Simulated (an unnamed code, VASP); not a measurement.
OsPb2Cl4O2: VASP beside the unnamed code

```xyz
9
Lattice="-3.4546 3.4546 4.3244 3.4546 -3.4546 4.3244 3.4546 3.4546 -4.3244" Properties=species:S:1:pos:R:3 pbc="T T T"
Os    0.0000    0.0000    0.0000
O     0.0000    0.0000    1.8335
O     0.0000    0.0000    6.8153
Pb    0.0000    3.4546    2.1622
Pb    3.4546    0.0000    2.1622
Cl    1.5891    1.5891    0.0000
Cl    1.8655   -1.8655    4.3244
Cl    1.8655    1.8655    4.3244
Cl   -1.8655    1.8655    4.3244
```

Alike in both runs: task single point; functional PBE; k mesh 4 × 4 × 4; occupations fermi-dirac, width 0.0699 eV; no spin polarisation.

```csv
,VASP,unnamed code
version,VASP 6.6.1,unnamed code
potentials or method,"VASP PAW PBE potentials, release 64 (Os_sv_GW, O, Pb_d, Cl)",PAW plane waves
plane-wave cutoff (eV),700,420
valence electrons in the cell,84,84
```

The unnamed code gave:

* gap on the k mesh at the Fermi level (eV): none
* pressure (GPa): 3.8
* traceless stress, the component that is largest in VASP (GPa): -2.64
* rms of the force components (eV/Å): 0.856

Task: What did VASP give for the same quantities?

Result: gap on the k mesh at the Fermi level (eV): none; pressure (GPa): 3.8; traceless stress, the component that is largest in VASP (GPa): -2.35; rms of the force components (eV/Å): 0.859.

Atom by atom the forces differ by 0.036 eV/Å (rms over components). A gap of «none» marks a metal or a gap that the smearing closes.

Neither program's run includes spin-orbit coupling.
